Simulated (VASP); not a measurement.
# InSi2Ru2 (P4/mbm) in VASP: single point with r2SCAN

Aim: the single point of InSi2Ru2 with r2SCAN.

Program: VASP 6.6.1. These are calculated values, not measurements. Logs are shortened: lines on timing, memory, paths and dates and some standing lists are left out, and cuts for length are marked.

**1. The cell of the first run**

It takes space group P4/mbm (No. 127, tetragonal). Conventional cell: a = 6.555 Å, b = 6.555 Å, c = 3.786 Å, α = 90.00°, β = 90.00°, γ = 90.00°. Within 3.5 Å of Ru (site symmetry m2m) lie 6 Si at 2.66 to 2.75 Å and 4 In at 3.06 Å and 5 Ru at 3.31 to 3.41 Å. Within 3.4 Å of In (site symmetry 4/m) lie 4 Si at 2.61 Å and 8 Ru at 3.06 Å. Within 2.9 Å of Si (site symmetry m2m) lie 1 Si at 2.23 Å and 2 In at 2.61 Å and 6 Ru at 2.66 to 2.75 Å.

**2. Single point, r2SCAN**

Contents of POSCAR:

```
InSi2Ru2
1.0
    6.5548470000      0.0000000000      0.0000000000
    0.0000000000      6.5548470000      0.0000000000
    0.0000000000      0.0000000000      3.7864140000
Ru In Si
4 2 4
Direct
    0.1786400000      0.6786400000      0.5000000000
    0.3213600000      0.1786400000      0.5000000000
    0.8213600000      0.3213600000      0.5000000000
    0.6786400000      0.8213600000      0.5000000000
    0.0000000000      0.0000000000      0.0000000000
    0.5000000000      0.5000000000      0.0000000000
    0.3798700000      0.8798700000      0.0000000000
    0.1201300000      0.3798700000      0.0000000000
    0.6201300000      0.1201300000      0.0000000000
    0.8798700000      0.6201300000      0.0000000000
```

Contents of INCAR.step1:

```
PREC = Accurate ; ENCUT = 520
ISMEAR = -1 ; SIGMA = 0.072
LREAL = F ; LASPH = T
NELM = 80 ; NBANDS = 60
GGA = PE ; ALGO = Normal
EDIFF = 1E-4 ; LWAVE = T
LCHARG = F
```

Contents of INCAR.step2:

```
PREC = Accurate ; ENCUT = 520
EDIFF = 1E-7 ; ISMEAR = -1
SIGMA = 0.072 ; LREAL = F
LASPH = T ; NELM = 80
ALGO = Normal ; ISIF = 2
LWAVE = F ; LCHARG = F
METAGGA = R2SCAN ; LMIXTAU = T
NBANDS = 60 ; ISTART = 1
```

Contents of KPOINTS:

```
Automatic mesh
0
Gamma
  5 5 9
```

Potentials or basis: VASP PAW PBE potentials, release 64 (Ru_pv, In_d, Si).

On the command line:

```bash
> cat potpaw_PBE.64/Ru_pv/POTCAR potpaw_PBE.64/In_d/POTCAR potpaw_PBE.64/Si/POTCAR > POTCAR
> cp INCAR.step1 INCAR
> mpirun -np 1 vasp_std > vasp.out
> cp INCAR.step2 INCAR
> mpirun -np 1 vasp_std > vasp.out
```

OUTCAR:

```text
PREC = Accurate
   ENCUT = 520
   EDIFF = 1E-7
   ISMEAR = -1
   LREAL = F
   LASPH = T
   NELM = 80
   ISIF = 2
   METAGGA = R2SCAN
   ISTART = 1

 ion  position               nearest neighbor table
   1  0.179  0.679  0.500-   7 2.66   7 2.66  10 2.75   8 2.75   8 2.75  10 2.75   6 3.06   6 3.06
                             5 3.06   5 3.06   3 3.31
   2  0.321  0.179  0.500-   8 2.66   8 2.66   9 2.75   7 2.75   7 2.75   9 2.75   6 3.06   6 3.06
                             5 3.06   5 3.06   4 3.31
   3  0.821  0.321  0.500-   9 2.66   9 2.66  10 2.75   8 2.75   8 2.75  10 2.75   6 3.06   6 3.06
                             5 3.06   5 3.06   1 3.31
   4  0.679  0.821  0.500-  10 2.66  10 2.66   7 2.75   7 2.75   9 2.75   9 2.75   6 3.06   6 3.06
                             5 3.06   5 3.06   2 3.31
   5  0.000  0.000  0.000-   7 2.61   8 2.61   9 2.61  10 2.61   1 3.06   2 3.06   3 3.06   4 3.06
                             1 3.06   2 3.06   3 3.06   4 3.06
   6  0.500  0.500  0.000-   7 2.61   8 2.61   9 2.61  10 2.61   1 3.06   2 3.06   3 3.06   4 3.06
                             1 3.06   2 3.06   3 3.06   4 3.06
   7  0.380  0.880  0.000-   9 2.23   6 2.61   5 2.61   1 2.66   1 2.66   2 2.75   4 2.75   2 2.75
                             4 2.75
   8  0.120  0.380  0.000-  10 2.23   6 2.61   5 2.61   2 2.66   2 2.66   1 2.75   1 2.75   3 2.75
                             3 2.75
   9  0.620  0.120  0.000-   7 2.23   6 2.61   5 2.61   3 2.66   3 2.66   2 2.75   2 2.75   4 2.75
                             4 2.75
  10  0.880  0.620  0.000-   8 2.23   6 2.61   5 2.61   4 2.66   4 2.66   3 2.75   1 2.75   3 2.75
                             1 2.75

  LATTYP: Found a simple tetragonal cell.
 ALAT       =     6.5548470000
 C/A-ratio  =     0.5776510115

  Lattice vectors:

 A1 = (   6.5548470000,   0.0000000000,   0.0000000000)
 A2 = (   0.0000000000,   6.5548470000,   0.0000000000)
 A3 = (   0.0000000000,   0.0000000000,   3.7864140000)

Analysis of symmetry for initial positions (statically):
=====================================================================
 Subroutine PRICEL returns:
 Original cell was already a primitive cell.

 Routine SETGRP: Setting up the symmetry group for a
 simple tetragonal supercell.

 Subroutine GETGRP returns: Found 16 space group operations
 (whereof  8 operations were pure point group operations)
 out of a pool of 16 trial point group operations.

The static configuration has the point symmetry C_4h.
 The point group associated with its full space group is D_4h.

Analysis of symmetry for dynamics (positions and initial velocities):
=====================================================================
 Subroutine PRICEL returns:
 Original cell was already a primitive cell.

 Routine SETGRP: Setting up the symmetry group for a
 simple tetragonal supercell.

 Subroutine GETGRP returns: Found 16 space group operations
 (whereof  8 operations were pure point group operations)
 out of a pool of 16 trial point group operations.

The dynamic configuration has the point symmetry C_4h.
 The point group associated with its full space group is D_4h.

 Subroutine INISYM returns: Found 16 space group operations
 (whereof  8 operations are pure point group operations),
 and found     1 'primitive' translations

----------------------------------------------------------------------------------------

                                     Primitive cell

  volume of cell :     162.6871

  direct lattice vectors                    reciprocal lattice vectors
     6.554847000  0.000000000  0.000000000     0.152558862  0.000000000  0.000000000
     0.000000000  6.554847000  0.000000000     0.000000000  0.152558862  0.000000000
     0.000000000  0.000000000  3.786414000     0.000000000  0.000000000  0.264102129

  length of vectors
     6.554847000  6.554847000  3.786414000     0.152558862  0.152558862  0.264102129

  position of ions in fractional coordinates (direct lattice)
     0.178640000  0.678640000  0.500000000
     0.321360000  0.178640000  0.500000000
     0.821360000  0.321360000  0.500000000
     0.678640000  0.821360000  0.500000000
     0.000000000  0.000000000  0.000000000
     0.500000000  0.500000000  0.000000000
     0.379870000  0.879870000  0.000000000
     0.120130000  0.379870000  0.000000000
     0.620130000  0.120130000  0.000000000
     0.879870000  0.620130000  0.000000000

  ion indices of the primitive-cell ions
   primitive index   ion index
                 1           1
                 2           2
                 3           3
                 4           4
                 5           5
                 6           6
                 7           7
                 8           8
                 9           9
                10          10

----------------------------------------------------------------------------------------

 KPOINTS: Automatic mesh

Automatic generation of k-mesh.
 Grid dimensions read from file:
 generate k-points for:    5    5    9

 Generating k-lattice:

  Cartesian coordinates                     Fractional coordinates (reciprocal lattice)
     0.030511772  0.000000000  0.000000000     0.200000000  0.000000000  0.000000000
     0.000000000  0.030511772  0.000000000     0.000000000  0.200000000  0.000000000
     0.000000000  0.000000000  0.029344681     0.000000000  0.000000000  0.111111111

  Length of vectors
     0.030511772  0.030511772  0.029344681

  Shift w.r.t. Gamma in fractional coordinates (k-lattice)
     0.000000000  0.000000000  0.000000000

 Subroutine IBZKPT returns following result:
 ===========================================

 Found     30 irreducible k-points:

 Following reciprocal coordinates:
            Coordinates               Weight
  0.000000  0.000000  0.000000      1.000000
  0.200000  0.000000  0.000000      4.000000
  0.400000  0.000000  0.000000      4.000000
  0.200000  0.200000  0.000000      4.000000
  0.400000  0.200000  0.000000      8.000000
  0.400000  0.400000  0.000000      4.000000
[... 16 lines left out ...]
  0.400000  0.200000  0.333333     16.000000
  0.400000  0.400000  0.333333      8.000000
 [... further k-points ...]
   k-points           NKPTS =     30   k-points in BZ     NKDIM =     30   number of bands    NBANDS=     60
   number of dos      NEDOS =    301   number of ions     NIONS =     10
   total plane-waves  NPLWV =  70000
   dimension x,y,z NGX =    50 NGY =   50 NGZ =   28
   dimension x,y,z NGXF=   100 NGYF=  100 NGZF=   56
   ions per type =               4   2   4
   NGX,Y,Z   is equivalent  to a cutoff of  12.68, 12.68, 12.29 a.u.
   NGXF,Y,Z  is equivalent  to a cutoff of  25.36, 25.36, 24.59 a.u.
 SYSTEM =  unknown system
   PREC   = accura    normal or accurate (medium, high low for compatibility)
   ISTART =      1    job   : 0-new  1-cont  2-samecut
   ICHARG =      0    charge: 1-file 2-atom 10-const
   ISPIN  =      1    spin polarized calculation?
   LNONCOLLINEAR =      F non collinear calculations
   LSORBIT =      F    spin-orbit coupling
   LASPH  =      T    aspherical Exc in radial PAW
   ENCUT  =  520.0 eV  38.22 Ry    6.18 a.u.  12.19 12.19  7.04*2*pi/ulx,y,z
   NELM   =     80;   NELMIN=  2; NELMDL=  0     # of ELM steps
   EDIFF  = 0.1E-06   stopping-criterion for ELM
   LREAL  =      F    real-space projection
   EDIFFG = 0.1E-05   stopping-criterion for IOM
   NSW    =      0    number of steps for IOM
   IBRION =     -1    ionic relax: 0-MD 1-quasi-New 2-CG
   NFREE  =      0    steps in history (QN), initial steepest desc. (CG)
   ISIF   =      2    stress and relaxation
   ISYM   =      2    0-nonsym 1-usesym 2-fastsym
   POTIM  = 0.5000    time-step for ionic-motion
   TEBEG  =    0.0;   TEEND  =   0.0 temperature during run
   PSTRESS=    0.0 pullay stress
   NELECT =      98.0000    total number of electrons
   NUPDOWN=      -1.0000    fix difference up-down
   EMIN   =  10.00;   EMAX   =-10.00  energy-range for DOS
   EFERMI =   0.00;   METHOD = LEGACY
   ISMEAR =    -1;   SIGMA  =   0.07  broadening in eV -4-tet -1-fermi 0-gaus
   EFERMI_NEDOS =   21; number of points for ismear=-14 and -15
   IALGO  =     38    algorithm
   IMIX   =      4    mixing-type and parameters
     AMIX     =   0.40;   BMIX     =  1.00
     AMIX_MAG =   1.60;   BMIX_MAG =  1.00
  volume/ion in A,a.u.               =      16.27       109.79
  Fermi-wavevector in a.u.,A,eV,Ry     =   1.382608  2.612751 26.008970  1.911605
  Thomas-Fermi vector in A             =   2.507284
   LORBIT       =      0    0 simple, 1 ext, 2 COOP (PROOUT), +10 PAW based schemes
   METAGGA = R2SCAN    functional components
   LHFCALC =     F    Hartree Fock is set to
   AEXX    =    0.0000 exact exchange contribution
   IVDW    =     0    specifies the selected vdW correction
   LEPSILON=     F    determine dielectric tensor
   LRPA    =     F    only Hartree local field effects (RPA)
 non-spin polarized calculation
  energy-cutoff  :      520.00
  volume of cell :      162.69
 maximum number of plane-waves:      4395
 NGX is ok and might be reduce to    50

 number of electron      98.0000003 magnetization

 Free energy of the ion-electron system (eV)
  ---------------------------------------------------
  ext. energy  EPLUGINS =         0.00000000
  ---------------------------------------------------
  free energy    TOTEN  =      -178.60235065 eV

  energy without entropy =     -178.46186654  energy(sigma->0) =     -178.53210860

 E-fermi :  10.2641     XC(G=0): -12.8622

 val. band max:       10.2421026963   @ k =   0.2000   0.2000   0.3333
 cond. band min:      10.2706560080   @ k =   0.2000   0.0000   0.3333
 fundamental gap:      0.0285533117
 Fermi energy:        10.2641104112

 k-point     1 :       0.0000    0.0000    0.0000
  band No.  band energies     occupation
      1     -33.4554      2.00000
      2     -33.4465      2.00000
      3     -33.4465      2.00000
      4     -33.4450      2.00000
      5     -33.4414      2.00000
      6     -33.3928      2.00000
[... 52 lines left out ...]
     59      14.1238      0.00000
     60      14.7749      0.00000

 k-point     2 :       0.2000    0.0000    0.0000
  band No.  band energies     occupation
      1     -33.4547      2.00000
      2     -33.4478      2.00000
      3     -33.4462      2.00000
      4     -33.4447      2.00000
      5     -33.4380      2.00000
      6     -33.4021      2.00000
[... 52 lines left out ...]
     59      14.3832      0.00000
     60      15.1119      0.00000

 k-point     3 :       0.4000    0.0000    0.0000
  band No.  band energies     occupation
      1     -33.4528      2.00000
      2     -33.4502      2.00000
      3     -33.4455      2.00000
      4     -33.4448      2.00000
      5     -33.4288      2.00000
      6     -33.4159      2.00000
[... 1312 lines left out ...]
     59      13.8382      0.00000
     60      14.2262      0.00000

 k-point    24 :       0.4000    0.4000    0.3333
  band No.  band energies     occupation
      1     -33.4641      2.00000
      2     -33.4629      2.00000
      3     -33.4590      2.00000
      4     -33.4583      2.00000
      5     -33.4189      2.00000
      6     -33.4141      2.00000
[... 52 lines left out ...]
     59      14.2737      0.00000
     60      14.6581      0.00000

 [... further k-points ...]

------------------------ aborting loop because EDIFF is reached ----------------------------------------

  FORCE on cell =-STRESS in cart. coord.  units (eV):
  Direction    XX          YY          ZZ          XY          YZ          ZX
  --------------------------------------------------------------------------------------
  -------------------------------------------------------------------------------------
  Total       -6.6307353     -6.6307353    -25.2603899      0.0000000     -0.0000000     -0.0000000
  in kB      -65.3008840    -65.3008840   -248.7696628      0.0000000     -0.0000000     -0.0000000
  external PRESSURE =    -126.4571436 kB  Pullay stress =       0.0000000 kB

 VOLUME and BASIS-vectors are now :
 -----------------------------------------------------------------------------
  energy-cutoff  :      520.00
  volume of cell :      162.69
      direct lattice vectors                 reciprocal lattice vectors
     6.554847000  0.000000000  0.000000000     0.152558862  0.000000000  0.000000000
     0.000000000  6.554847000  0.000000000     0.000000000  0.152558862  0.000000000
     0.000000000  0.000000000  3.786414000     0.000000000  0.000000000  0.264102129

 POSITION                                       TOTAL-FORCE (eV/Angst)
 -----------------------------------------------------------------------------------
      1.17096      4.44838      1.89321        -0.171591     -0.171591      0.000000
      2.10647      1.17096      1.89321         0.171591     -0.171591      0.000000
      5.38389      2.10647      1.89321         0.171591      0.171591      0.000000
      4.44838      5.38389      1.89321        -0.171591      0.171591     -0.000000
      0.00000      0.00000      0.00000        -0.000000      0.000000      0.000000
      3.27742      3.27742      0.00000        -0.000000      0.000000      0.000000
      2.48999      5.76741      0.00000        -0.671716     -0.671716      0.000000
      0.78743      2.48999      0.00000         0.671716     -0.671716      0.000000
      4.06486      0.78743      0.00000         0.671716      0.671716      0.000000
      5.76741      4.06486      0.00000        -0.671716      0.671716     -0.000000
 -----------------------------------------------------------------------------------
    total drift:                               -0.000000     -0.000000      0.000000

  FREE ENERGIE OF THE ION-ELECTRON SYSTEM (eV)
  ---------------------------------------------------
  free  energy   TOTEN  =      -178.6023506511 eV

  energy  without entropy=     -178.4618665414  energy(sigma->0) =     -178.53210860
```

Wall time 12 min (1 thread of Intel Xeon Platinum 8488C (Sapphire Rapids), shared host); peak memory 0.43 GiB.

Results:

| Quantity | Value |
| --- | --- |
| Free energy | -178.6024 eV |
| Pressure | -12.6 GPa |
| Largest force | 0.950 eV/Å |
| Band gap on the k mesh | zero (bands 49 and 50 overlap by 0.50 eV) |

Forces on the atoms (eV/Å):
```
Ru  -0.172 -0.172  0.000
Ru   0.172 -0.172  0.000
Ru   0.172  0.172  0.000
Ru  -0.172  0.172  0.000
In   0.000  0.000  0.000
In   0.000  0.000  0.000
Si  -0.672 -0.672  0.000
Si   0.672 -0.672  0.000
Si   0.672  0.672  0.000
Si  -0.672  0.672  0.000
```

Stress tensor (GPa, compression positive):
```
 -6.53   0.00   0.00
  0.00  -6.53   0.00
  0.00   0.00 -24.88
```

Caveat: the stress differs along the axes, from -25 to -7 GPa; the PAW data sets were made with another functional, which shifts forces and pressure a little; spin-orbit coupling is left out, which moves the levels of the heavy elements.

The gap in the log of VASP goes by the Fermi energy; the results here count the filled bands.